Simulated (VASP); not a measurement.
## Ga13B3As16: single point with PBEsol

Crystal: Ga13B3As16.

```
Ga B As
1.0
    10.98060    0.00000    0.00000
     0.00000   10.98060    0.00000
     0.00000    0.00000   10.98060
Ga B As
26 6 32
Direct
  0.99825 0.00206 0.01319
  0.00405 0.99593 0.49123
  0.00119 0.50036 0.00024
  0.00602 0.50495 0.50036
  0.49896 0.99514 0.00421
  0.49617 0.50812 0.50605
  0.25550 0.24985 0.00827
  0.25368 0.23875 0.49560
  0.25862 0.75157 0.00072
  0.74543 0.24967 0.00628
  0.74366 0.24052 0.49536
  0.74068 0.75089 0.99833
  0.74268 0.75807 0.50125
  0.25733 0.99284 0.74200
  0.25513 0.50669 0.24903
  0.25756 0.50842 0.74863
  0.73804 0.99422 0.74403
  0.74534 0.49894 0.24411
  0.74255 0.50556 0.75634
  0.00137 0.23794 0.25276
  0.99652 0.25148 0.75129
  0.00180 0.76016 0.25774
  0.00881 0.75227 0.74550
  0.49915 0.24300 0.24951
  0.50112 0.24864 0.74909
  0.49805 0.75444 0.25202
  0.49631 0.98808 0.49028
  0.49992 0.50472 0.99229
  0.26172 0.75778 0.49699
  0.25774 0.99059 0.26088
  0.74118 0.99911 0.25487
  0.49667 0.74662 0.74453
  0.14693 0.10845 0.14848
  0.12210 0.12315 0.62468
  0.12324 0.63044 0.12464
  0.14670 0.64565 0.60926
  0.63679 0.10942 0.13787
  0.60328 0.10701 0.60646
  0.60711 0.61321 0.11113
  0.61267 0.64070 0.63814
  0.39110 0.39245 0.11201
  0.37343 0.37145 0.62274
  0.36361 0.88667 0.14034
  0.38751 0.86098 0.61043
  0.87966 0.37097 0.12656
  0.86832 0.37646 0.62370
  0.85360 0.88648 0.14331
  0.87788 0.87572 0.62376
  0.37534 0.09566 0.37490
  0.37613 0.12310 0.87584
  0.36630 0.64097 0.38819
  0.39870 0.62937 0.87336
  0.85994 0.10655 0.36077
  0.86768 0.12269 0.87489
  0.86967 0.62731 0.37538
  0.87889 0.62970 0.87457
  0.12872 0.37118 0.37232
  0.12854 0.37601 0.87500
  0.15524 0.87538 0.37966
  0.12689 0.87719 0.87824
  0.61946 0.37778 0.37689
  0.61206 0.38555 0.88949
  0.62424 0.89574 0.37373
  0.60342 0.85965 0.85910
```

| Item | Value |
| --- | --- |
| Program | VASP 6.6.1 |
| Task | single point |
| Functional | PBEsol |
| Potentials or basis | VASP PAW PBE potentials, release 64 (Ga_d, B, As) |
| Cutoff | 520 eV |
| k mesh | 1 × 1 × 1, shifted |
| Occupations | fermi-dirac, width 0.05 eV |
| Spin | no spin polarisation |

```
Pressure               : 0.2 GPa
Largest force          : 0.180 eV/Å
Band gap on the k mesh : 1.08 eV
```

Forces on the atoms (eV/Å):
```
Ga   0.024 -0.034  0.010
Ga  -0.045  0.007 -0.012
Ga  -0.019 -0.001 -0.009
Ga   0.024  0.007 -0.033
Ga   0.036 -0.042 -0.010
Ga  -0.017 -0.002  0.004
Ga  -0.003  0.018 -0.052
Ga  -0.012 -0.001 -0.016
Ga  -0.035  0.018  0.033
Ga  -0.006 -0.021 -0.047
Ga  -0.026 -0.030 -0.004
Ga  -0.042  0.024  0.020
Ga   0.023 -0.048 -0.027
Ga  -0.015  0.012 -0.009
Ga  -0.041  0.017  0.046
Ga   0.029 -0.006  0.010
Ga  -0.039  0.008 -0.007
Ga  -0.019 -0.004 -0.011
Ga   0.034 -0.039 -0.038
Ga  -0.023  0.008 -0.019
Ga  -0.018 -0.024 -0.015
Ga   0.067  0.002 -0.016
Ga  -0.028 -0.034  0.008
Ga  -0.030  0.005 -0.002
Ga  -0.030 -0.008  0.000
Ga   0.054  0.016 -0.020
B    0.004  0.069  0.068
B    0.051  0.040  0.067
B    0.118  0.045  0.091
B    0.088  0.051  0.071
B    0.086  0.040  0.031
B    0.001  0.098  0.044
As  -0.050 -0.071 -0.049
As  -0.007  0.042  0.012
As   0.030  0.028  0.024
As  -0.058 -0.045 -0.062
As  -0.014 -0.076 -0.048
As   0.024  0.058  0.052
As   0.079  0.070  0.061
As  -0.043 -0.043 -0.041
As  -0.015 -0.014 -0.051
As   0.048  0.008  0.005
As  -0.084 -0.029 -0.028
As   0.039 -0.020  0.002
As   0.036  0.002  0.006
As   0.014 -0.007  0.027
As  -0.072 -0.030 -0.025
As   0.041 -0.001 -0.009
As   0.050  0.015  0.020
As   0.013  0.000 -0.015
As  -0.087 -0.056 -0.051
As  -0.049 -0.083 -0.066
As   0.075  0.066  0.086
As  -0.023  0.018  0.024
As  -0.021  0.046  0.016
As   0.036 -0.005 -0.001
As  -0.012  0.029  0.060
As   0.018  0.008  0.023
As  -0.101 -0.106 -0.104
As   0.010  0.027  0.035
As  -0.015 -0.014  0.018
As  -0.048 -0.031 -0.027
As  -0.060 -0.084 -0.104
As   0.054  0.108  0.056
```

Stress tensor (GPa, compression positive):
```
 0.32 -0.01 -0.04
-0.01  0.31  0.16
-0.04  0.16  0.05
```

Levels at points of the mesh, in eV from the valence-band top:
| k point | band 255 | band 256 | band 257 | band 258 | band 259 | band 260 | band 261 | band 262 |
| --- | --- | --- | --- | --- | --- | --- | --- | --- |
| (0.25, 0.25, 0.25) | -0.54 | -0.50 | -0.09 | 0.00 | 1.11 | 1.47 | 1.57 | 1.60 |

It took 5.8 min on 1 × NVIDIA H100 80GB with 1 thread of AMD EPYC 7R13 Processor (Zen 3), on a shared host, peak memory 2.4 GiB.

Caveat: the PAW data sets were made with another functional, which shifts forces and pressure a little; a shifted mesh leaves out Γ, where band edges can lie. A k mesh can miss the band edges.
